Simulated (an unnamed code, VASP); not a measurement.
GaSe5 in VASP and in the unnamed code

Contents of INCAR:

```
PREC = Accurate ; ENCUT = 600
EDIFF = 1E-6 ; ISMEAR = 0
SIGMA = 0.1 ; LREAL = False
LASPH = True ; NELM = 80
ALGO = Normal ; ISIF = 3
LWAVE = False ; LCHARG = False
GGA = PE ; IBRION = 2
NSW = 90 ; EDIFFG = -0.04
```

File KPOINTS:

```
regular mesh
0
Gamma
  6 6 2
```

Contents of POSCAR:

```
GaSe5
1.0
    4.7305972289      0.0000000000      0.0000000000
   -2.3652986144      4.0968173753      0.0000000000
    0.0000000000      0.0000000000     12.5073734211
Ga Se
1 5
Direct
    0.0000000000      0.0000000000      0.0000000000
    0.3333333333      0.6666666667      0.5000000000
    0.6666666667      0.3333333333      0.5000000000
    0.0000000000      0.0000000000      0.5000000000
    0.0000000000      0.0000000000      0.8242230994
    0.0000000000      0.0000000000      0.1757769006
```

Input for the unnamed code:

```yaml
crystal:
  lattice:
    - [4.7305972289, 0.0, 0.0]
    - [-2.3652986144, 4.0968173753, 0.0]
    - [0.0, 0.0, 12.5073734211]
  atoms:
    - { symbol: Ga, position: [0.0, 0.0, 0.0] }
    - { symbol: Se, position: [0.3333333333, 0.6666666667, 0.5] }
    - { symbol: Se, position: [0.6666666667, 0.3333333333, 0.5] }
    - { symbol: Se, position: [0.0, 0.0, 0.5] }
    - { symbol: Se, position: [0.0, 0.0, 0.8242230994] }
    - { symbol: Se, position: [0.0, 0.0, 0.1757769006] }
basis:
  ecutwfc: 420
kpoints:
  mp_grid: { grid: [6, 6, 2] }
hamiltonian:
  xc: pbe
scf:
  occupations: { method: gaussian, width: 0.1 }
  lower_state_search: "off"
output:
  forces: true
  stress: true
  eigenvalues: true
relax:
  adjacent_minimum: "off"
  f_tol: 0.04
  max_steps: 70
  cell: { stress_tol: 0.4 }
```

Alike in both runs: task relaxation of cell and atoms; functional PBE; k mesh 6 × 6 × 2; occupations gaussian, width 0.1 eV; no spin polarisation.

|  | VASP | unnamed code |
| --- | --- | --- |
| version | VASP 6.6.1 | unnamed code |
| potentials or method | VASP PAW PBE potentials, release 64 (Ga_d, Se) | scalar-relativistic, plane waves, PAW |
| plane-wave cutoff (eV) | 600 | 420 |
| valence electrons in the cell | 43 | 93 |

|  | VASP | unnamed code | unnamed code less VASP |
| --- | --- | --- | --- |
| gap on the k mesh at the Fermi level, each at its own relaxed structure (eV) | none | none | - |
| relaxed volume (Å³/atom) | 41.79 | 42.02 | +0.231 |
| relaxed length of the cell vector where the two differ most in proportion (Å) | 4.810 | 4.828 | +0.0181 |

A gap of «none» marks a metal or a gap that the smearing closes. VASP's potentials hold 43 valence electrons a cell and the unnamed code's 93, so a difference there can come from the potentials and not from the codes.

Cost of the runs:

- unnamed code: 32 s of wall time on 1 thread of an Arm Neoverse V2, started by `dft run input.yaml --threads 1 --pin off --max-ram 2560MiB --backend cpu --events-out ev --progress --plain --runs-dir out`.

Each run was timed once on a shared host, so it is rough. The unnamed code's time covers its whole relaxation, of 3 steps. The unnamed code was a development build.
